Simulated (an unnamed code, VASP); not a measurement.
# InSb: VASP beside the unnamed code

The input INCAR:

```
  ALGO = Normal
  EDIFF = 1E-6
  ENCUT = 520
  GGA = PE
  ISIF = 2
  ISMEAR = -1
  LASPH = T
  LCHARG = T
  LELF = T
  LREAL = F
  LVHAR = T
  LWAVE = F
  NBANDS = 26
  NELM = 60
  PREC = Accurate
  SIGMA = 0.08
```

File KPOINTS:

```
k-points
0
Gamma
  6 6 11
```

The input POSCAR:

```
InSb
1.0
    5.3034300000      0.0000000000      0.0000000000
    0.0000000000      5.6548800000      0.0000000000
    0.0000000000      0.0000000000      3.0630000000
In Sb
2 2
Direct
    0.0000000000      0.0000000000      0.0000000000
    0.5000000000      0.5000000000      0.0000000000
    0.5000000000      0.0000000000      0.8350000000
    0.0000000000      0.5000000000      0.1650000000
```

Input for the unnamed code:

```yaml
crystal:
  lattice:
    - [5.30343, 0.0, 0.0]
    - [0.0, 5.65488, 0.0]
    - [0.0, 0.0, 3.063]
  atoms:
    - { symbol: In, position: [0.0, 0.0, 0.0] }
    - { symbol: In, position: [0.5, 0.5, 0.0] }
    - { symbol: Sb, position: [0.5, 0.0, 0.835] }
    - { symbol: Sb, position: [0.0, 0.5, 0.165] }
kpoints:
  mp_grid: { grid: [6, 6, 11] }
  band_path:
    path:
      - [0.0, 0.0, 0.0]
      - [0.5, 0.0, 0.0]
      - [0.5, 0.5, 0.0]
      - [0.0, 0.5, 0.0]
      - [0.0, 0.0, 0.0]
      - [0.0, 0.0, 0.5]
      - [0.5, 0.0, 0.5]
      - [0.5, 0.5, 0.5]
      - [0.0, 0.5, 0.5]
    npoints: 5
scf:
  occupations: { method: fermi_dirac, width: 0.08 }
hamiltonian:
  xc: pbe
  pseudopotentials: { kind: all_electron, lapw: { basis_error: 0.001 } }
output:
  forces: true
  stress: true
  eigenvalues: true
```

Change from the starting cell: equal xx and yy strain of -1 %.

Alike in both runs: task single point; functional PBE; k mesh 6 × 6 × 11; occupations fermi-dirac, width 0.08 eV; no spin polarisation.

```csv
,VASP,unnamed code
version,VASP 6.6.1,unnamed code
potentials or method,"VASP PAW PBE potentials, release 64 (In_d, Sb), cutoff 520 eV","all-electron LAPW, scalar-relativistic"
```

|  | VASP | unnamed code | unnamed code less VASP |
| --- | --- | --- | --- |
| pressure (GPa) | 20.7 | 20.7 | 0.00 |
| traceless stress, the component that is largest in VASP (GPa) | 13.72 | 13.75 | +0.025 |
| rms of the force components (eV/Å) | 0.378 | 0.378 | +0.0002 |

Atom by atom the forces differ by 0.001 eV/Å (rms over components). The unnamed code ran all-electron here, and VASP with PAW potentials.

Spin-orbit coupling is off throughout.

Cost of the runs:

- unnamed code: 157 s of wall time on 1 thread of an Arm Neoverse V1, started by `dft run input.yaml --threads 1 --pin off --max-ram 4096MiB --backend cpu --events-out ev --progress --plain --runs-dir out`.

Each time is that of a single run on a host shared with other jobs, which can slow it. A time includes anything else that the run computed. The unnamed code was a development build.
